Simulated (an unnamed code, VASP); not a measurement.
MgSn2N2 in VASP and in the unnamed code

```
Mg Sn N
1.0
     2.71032    1.56481    4.11409
    -2.71032    1.56481    4.11409
     0.00000   -3.12961    4.11409
Mg Sn N
1 2 2
Direct
  0.32293 0.32293 0.32293
  0.06380 0.06380 0.06380
  0.80774 0.80774 0.80774
  0.59030 0.59030 0.59030
  0.49809 0.49809 0.49809
```

Alike in both runs: functional PBE; k mesh 12 × 12 × 12; occupations gaussian, width 0.1 eV; no spin polarisation.

The unnamed code relaxed the structure, and its values are those at the end. VASP's run is a single point on that final structure, the one shown.

```csv
,VASP,unnamed code
version,VASP 6.6.1,unnamed code
potentials or method,"VASP PAW PBE potentials, release 64 (Mg, Sn_d, N)","scalar-relativistic, plane waves, PAW"
plane-wave cutoff (eV),520,420
valence electrons in the cell,40,48
```

```csv
,VASP,unnamed code,unnamed code less VASP
gap on the k mesh at the Fermi level (eV),none,none,-
pressure (GPa),0.4,0.0,-0.43
rms of the force components (eV/Å),0.382,0.001,-0.3815
```

A gap of «none» marks a metal or a gap that the smearing closes. One of these differences is far larger than is usual between the two programs; its cause wasn't traced. VASP's potentials hold 40 valence electrons a cell and the unnamed code's 48, so a difference there can come from the potentials and not from the codes.

Noted on VASP's run: the standard files for N, O and F lose accuracy on very short bonds.

Cost of the runs:

- unnamed code: 5.2 min of wall time on 1 thread of an Intel Xeon at 2.7 GHz, started by `dft run input.yaml --threads 1 --pin off --max-ram 2560MiB --backend cpu --events-out ev --progress --plain --runs-dir out`.

Each time is that of a single run on a shared host, so it is rough. The unnamed code's time covers its whole relaxation, of 6 steps. The unnamed code was a development build.
